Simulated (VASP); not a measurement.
# Si16H7C in VASP: single point with PBEsol

Aim: the single point of Si16H7C with PBEsol.

All numbers are computed with VASP 6.6.1; they aren't measurements. Logs are shortened: lines on timing, memory, paths and dates and some standing lists are left out, and cuts for length are marked.

### Step 1. The cell of the first run

The cell holds a slab with vacuum, 24 atoms: a = 7.679 Å, b = 7.679 Å, c = 19.869 Å, α = 90.00°, β = 90.00°, γ = 60.00°.

### Step 2. Single point, PBEsol, collinear spin

The input, INCAR:

```
SYSTEM = Si16H7C
  ALGO = Normal
  EDIFF = 1E-7
  ENCUT = 520
  GGA = PS
  ISIF = 2
  ISMEAR = -1
  ISPIN = 2
  LASPH = .True.
  LCHARG = .False.
  LORBIT = 11
  LREAL = Auto
  LWAVE = .False.
  MAGMOM = 0 0 0 0 0 0 0 0 0 0 0 0 0 0 0 0 0 0 0 0 0 0 0 1
  NBANDS = 60
  NELM = 150
  PREC = Accurate
  SIGMA = 0.02
```

The input, KPOINTS:

```
k-points
0
Gamma
  2 2 1
  0 0 0
```

The input, POSCAR:

```
Si16H7C
1.0
    7.6791800000      0.0000000000      0.0000000000
    3.8395900000      6.6503650000      0.0000000000
    0.0000000000      0.0000000000     19.8687650000
H Si C
7 16 1
Direct
    0.1666667000      0.1666667000      0.0503303000
    0.6666667000      0.1666667000      0.0503303000
    0.1666667000      0.6666667000      0.0503303000
    0.6666667000      0.6666667000      0.0503303000
    0.4950947701      0.0099469706      0.3957373898
   -0.0855115494      0.5792318967      0.4087269554
    0.5059242487      0.5804062313      0.4091553124
    0.1666667000      0.1666667000      0.1258256000
    0.6666667000      0.1666667000      0.1258256000
    0.1666667000      0.6666667000      0.1258256000
    0.6666667000      0.6666667000      0.1258256000
   -0.1689100050      0.3379747330      0.1688121253
    0.3343439449      0.3310998477      0.1583483132
   -0.1676218949      0.8331906530      0.1638194055
    0.3344137701      0.8333048856      0.1638448728
   -0.1862787684      0.3730226383      0.2893453946
    0.3577209691      0.2830479618      0.2723795093
   -0.1639287216      0.8569728914      0.2809444510
    0.3076910610      0.8565824648      0.2809984514
   -0.0178264238      0.0364614536      0.3223886465
    0.5123158557     -0.0240224219      0.3210337512
   -0.0069638120      0.5511072809      0.3377218240
    0.4567190504      0.5512015578      0.3380897685
    0.2569850502      0.4870892408      0.3297926246
```

Potentials or basis: VASP PAW PBE potentials, release 64 (H, Si, C).

Started as:

```sh
> cat potpaw_PBE.64/H/POTCAR potpaw_PBE.64/Si/POTCAR potpaw_PBE.64/C/POTCAR > POTCAR
> mpirun -np 1 vasp_std > vasp.out
```

OUTCAR:

```text
SYSTEM = Si16H7C
   EDIFF = 1E-7
   ENCUT = 520
   GGA = PS
   ISIF = 2
   ISMEAR = -1
   ISPIN = 2
   LASPH = .True.
   LORBIT = 11
   LREAL = Auto
   NELM = 150
   PREC = Accurate

 ion  position               nearest neighbor table
   1  0.167  0.167  0.050-   8 1.50
   2  0.667  0.167  0.050-   9 1.50
   3  0.167  0.667  0.050-  10 1.50
   4  0.667  0.667  0.050-  11 1.50
   5  0.495  0.010  0.396-  21 1.50
   6  0.914  0.579  0.409-  22 1.51
   7  0.506  0.580  0.409-  23 1.51
   8  0.167  0.167  0.126-   1 1.50  13 2.30  15 2.34  12 2.39
   9  0.667  0.167  0.126-   2 1.50  13 2.30  14 2.34  12 2.39
  10  0.167  0.667  0.126-   3 1.50  13 2.32  14 2.35  15 2.35
  11  0.667  0.667  0.126-   4 1.50  14 2.33  15 2.34  12 2.35
  12  0.831  0.338  0.169-  11 2.35   8 2.39   9 2.39  16 2.41
  13  0.334  0.331  0.158-  17 2.29   8 2.30   9 2.30  10 2.32
  14  0.832  0.833  0.164-  11 2.33  18 2.34   9 2.34  10 2.35
  15  0.334  0.833  0.164-  11 2.34  19 2.34   8 2.34  10 2.35
  16  0.814  0.373  0.289-  20 2.33  12 2.41  22 2.56  23 2.56
  17  0.358  0.283  0.272-  24 1.77  21 2.26  13 2.29  22 2.83  23 2.84
  18  0.836  0.857  0.281-  21 2.32  20 2.32  22 2.33  14 2.34
  19  0.308  0.857  0.281-  20 2.32  21 2.32  23 2.33  15 2.34
  20  0.982  0.036  0.322-  19 2.32  18 2.32  16 2.33
  21  0.512  0.976  0.321-   5 1.50  17 2.26  18 2.32  19 2.32
  22  0.993  0.551  0.338-   6 1.51  24 1.84  18 2.33  16 2.56  17 2.83
  23  0.457  0.551  0.338-   7 1.51  24 1.84  19 2.33  16 2.56  17 2.84
  24  0.257  0.487  0.330-  17 1.77  23 1.84  22 1.84

  LATTYP: Found a hexagonal cell.
 ALAT       =     7.6791800344
 C/A-ratio  =     2.5873550185

  Lattice vectors:

 A1 = (  -3.8395900000,  -6.6503650000,   0.0000000000)
 A2 = (   7.6791800000,   0.0000000000,   0.0000000000)
 A3 = (   0.0000000000,   0.0000000000,  19.8687650000)

Analysis of symmetry for initial positions (statically):
=====================================================================
 Subroutine PRICEL returns:
 Original cell was already a primitive cell.

 Routine SETGRP: Setting up the symmetry group for a
 hexagonal supercell.

 Subroutine GETGRP returns: Found  1 space group operations
 (whereof  1 operations were pure point group operations)
 out of a pool of 24 trial point group operations.

The static configuration has the point symmetry C_1 .

Analysis of symmetry for dynamics (positions and initial velocities):
=====================================================================
 Subroutine PRICEL returns:
 Original cell was already a primitive cell.

 Routine SETGRP: Setting up the symmetry group for a
 hexagonal supercell.
[... 185 lines left out ...]
  ---------------------------------------------------
  free energy    TOTEN  =      -118.06911020 eV

  energy without entropy =     -118.06456177  energy(sigma->0) =     -118.06683599

 E-fermi :  -0.8745     XC(G=0):  -4.0260

 val. band max:       -0.9179296726   @ k =   0.0000   0.0000   0.0000
 cond. band min:      -0.8381518986   @ k =   0.0000   0.5000   0.0000
 fundamental gap:      0.0797777740
 Fermi energy:        -0.8744643404

 spin component 1

 k-point     1 :       0.0000    0.0000    0.0000
  band No.  band energies     occupation
      1     -14.0625      1.00000
      2     -12.4719      1.00000
      3     -11.3269      1.00000
      4     -10.7445      1.00000
      5     -10.5941      1.00000
      6     -10.3583      1.00000
[... 197 lines left out ...]
     48       1.9853      0.00000
     49       2.3212      0.00000
 Fermi energy:        -0.8744643404

 spin component 2

 k-point     1 :       0.0000    0.0000    0.0000
  band No.  band energies     occupation
      1     -13.9669      1.00000
      2     -12.4382      1.00000
      3     -11.2593      1.00000
      4     -10.7105      1.00000
      5     -10.5619      1.00000
      6     -10.3251      1.00000
[... 197 lines left out ...]
     48       2.0092      0.00000
     49       2.3959      0.00000
 [bands above 49 left out]

------------------------ aborting loop because EDIFF is reached ----------------------------------------

  FORCE on cell =-STRESS in cart. coord.  units (eV):
  Direction    XX          YY          ZZ          XY          YZ          ZX
  --------------------------------------------------------------------------------------
  -------------------------------------------------------------------------------------
  Total       -4.3879632      7.2208176      0.9687389     -0.0015818     -0.1189832      0.0311306
  in kB       -6.9285500     11.4015988      1.5296291     -0.0024976     -0.1878733      0.0491550
  external PRESSURE =       2.0008926 kB  Pullay stress =       0.0000000 kB

 VOLUME and BASIS-vectors are now :
 -----------------------------------------------------------------------------
  energy-cutoff  :      520.00
  volume of cell :     1014.68
      direct lattice vectors                 reciprocal lattice vectors
     7.679180000  0.000000000  0.000000000     0.130222237 -0.075183843  0.000000000
     3.839590000  6.650365000  0.000000000     0.000000000  0.150367687  0.000000000
     0.000000000  0.000000000 19.868765000     0.000000000  0.000000000  0.050330255

 POSITION                                       TOTAL-FORCE (eV/Angst)
 -----------------------------------------------------------------------------------
      1.91980      1.10839      1.00000        -0.152354      0.028002     -0.147188
      5.75939      1.10839      1.00000         0.148488      0.032632     -0.147077
      3.83959      4.43358      1.00000         0.000954     -0.026661     -0.109377
      7.67918      4.43358      1.00000         0.001683      0.030853     -0.180271
      3.84011      0.06615      7.86281         0.001279      0.004357      0.011154
      9.24653      3.85210      8.12090        -0.004503     -0.003522      0.016089
[... 16 lines left out ...]
      5.62362      3.66569      6.71743         0.020967     -0.005357     -0.018291
      3.84366      3.23932      6.55257         0.002218      0.034406      0.016175
 -----------------------------------------------------------------------------------
    total drift:                               -0.002997     -0.001549     -0.021169

  FREE ENERGIE OF THE ION-ELECTRON SYSTEM (eV)
  ---------------------------------------------------
  free  energy   TOTEN  =      -118.0691102014 eV

  energy  without entropy=     -118.0645617692  energy(sigma->0) =     -118.06683599

 total charge

# of ion       s       p       d       tot
------------------------------------------
    1        0.548   0.013   0.000   0.562
    2        0.548   0.013   0.000   0.562
    3        0.548   0.013   0.000   0.561
    4        0.550   0.013   0.000   0.563
    5        0.543   0.013   0.000   0.556
    6        0.549   0.013   0.000   0.562
[... 16 lines left out ...]
   23        0.731   0.922   0.000   1.654
   24        0.861   1.606   0.000   2.467
--------------------------------------------------
tot         16.677  16.860   0.000  33.538

 magnetization (x)

# of ion       s       p       d       tot
------------------------------------------
    1        0.003  -0.000   0.000   0.003
    2        0.003  -0.000   0.000   0.003
    3        0.001  -0.000   0.000   0.001
    4        0.001   0.000   0.000   0.001
    5       -0.000   0.000   0.000  -0.000
    6        0.002  -0.000   0.000   0.002
[... 16 lines left out ...]
   23        0.004  -0.000   0.000   0.003
   24        0.007   0.071   0.000   0.078
--------------------------------------------------
tot          0.072   0.293   0.000   0.366
```

stdout:

```text
POSCAR found type information on POSCAR H SiC
 POSCAR found :  3 types and      24 ions
 scaLAPACK will be used
 -----------------------------------------------------------------------------
|                                                                             |
|                                                                             |
|     You enforced a specific xc type in the INCAR file but a different       |
|     I HOPE YOU KNOW WHAT YOU ARE DOING!                                     |
|                                                                             |
 -----------------------------------------------------------------------------

 LDA part: xc-table for (Slater+PW92), standard interpolation
 POSCAR, INCAR and KPOINTS ok, starting setup
 FFT: planning ... GRIDC
 FFT: planning ... GRID_SOFT
 FFT: planning ... GRID
 WAVECAR not read
 entering main loop
```

Wall time 29 min (1 thread of Intel Xeon Platinum 8259CL at 2.50GHz (Skylake/Cascade Lake), shared host); peak memory 1.5 GiB.

What came out:

```
Free energy                                           : -118.0691 eV
Largest force                                         : 0.625 eV/Å
Band gap on the k mesh                                : zero (filled and empty bands overlap)
Net moment                                            : 0.98 μB per cell
Site moments                                          : H +0.00, -0.00 (each value once); Si -0.00, +0.01, +0.02, -0.01, +0.16, +0.00 (each value once); C +0.08 μB
Valence electrons inside the program's atomic spheres : H 0.56; Si 1.71, 1.72, 1.67, 1.75, 1.62, 1.74, 1.65 (each value once); C 2.47
```

Forces in eV/Å, atoms in the order of the input:
```
H   -0.152  0.028 -0.147
H    0.148  0.033 -0.147
H    0.001 -0.027 -0.109
H    0.002  0.031 -0.180
H    0.001  0.004  0.011
H   -0.005 -0.004  0.016
H    0.007 -0.007  0.009
Si  -0.595 -0.148  0.116
Si   0.594 -0.148  0.130
Si   0.004  0.358  0.205
Si  -0.003 -0.116  0.080
Si  -0.010  0.000  0.003
Si   0.001  0.006  0.006
Si   0.005  0.005  0.003
Si  -0.005 -0.013  0.005
Si   0.007  0.013  0.005
Si   0.009 -0.029 -0.029
Si  -0.001 -0.001  0.002
Si   0.005  0.002  0.001
Si  -0.001 -0.006  0.026
Si  -0.005 -0.012 -0.006
Si  -0.029  0.002  0.003
Si   0.021 -0.005 -0.018
C    0.002  0.034  0.016
```

Caveat: the k points lie up to 0.47 Å⁻¹ apart; there is no dipole correction, which matters where the two faces differ; the PAW data sets were made with another functional, which shifts forces and pressure a little.

The gap in the log of VASP goes by the Fermi energy; the results here count the filled bands.